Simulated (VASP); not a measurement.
Write the native input for VASP 6.6.1 that does the following.

* Task: single point
* Functional: PBEsol
* Potentials or basis: VASP PAW PBE potentials, release 64 (In_d, As)
* Cutoff: 400 eV
* k mesh: 6 × 6 × 4
* Occupations: fermi-dirac, width 0.05 eV
* Spin: no spin polarisation
* Dipole correction: no
* Further INCAR settings: ALGO = Normal; EDIFF = 1e-06; NBANDS = 26

The structure of InAs lies in POSCAR:

```
InAs
1.0
    3.0436690000      3.0436690000      0.0000000000
   -3.0436690000      3.0436690000      0.0000000000
    0.0000000000      0.0000000000      6.0821620110
In As
2 2
Direct
    0.0000000000      0.0000000000      0.0000000000
    0.5000000000      0.5000000000      0.5000000000
    0.5000000000      0.0000000000      0.2500000000
    0.0000000000      0.5000000000      0.7500000000
```

The input as run:

INCAR

```
  ALGO = Normal
  EDIFF = 1E-6
  ENCUT = 400
  GGA = PS
  GGA_COMPAT = F
  ISIF = 2
  ISMEAR = -1
  LASPH = T
  LCHARG = T
  LELF = T
  LREAL = F
  LVHAR = T
  LWAVE = F
  NBANDS = 26
  NELM = 120
  PREC = Accurate
  SIGMA = 0.05
```

KPOINTS

```
k-points
0
Gamma
  6 6 4
```

Potentials or basis: VASP PAW PBE potentials, release 64 (In_d, As).

The run is started by

```console
$ cat potpaw_PBE.64/In_d/POTCAR potpaw_PBE.64/As/POTCAR > POTCAR
$ mpirun -np 1 vasp_std > vasp.out
```

It gave:

The pressure is 0.2 GPa. The band gap on the k mesh is zero (filled and empty bands touch).

Caveat: semilocal functionals underestimate gaps, and a narrow one can read as zero; the PAW data sets were made with another functional, which shifts forces and pressure a little; spin-orbit coupling is left out, which moves the levels of the heavy elements.

Run time: 46 s on 1 thread of Intel(R) Xeon(R) Processor (Emerald Rapids) (shared host), peak memory 0.2 GiB.
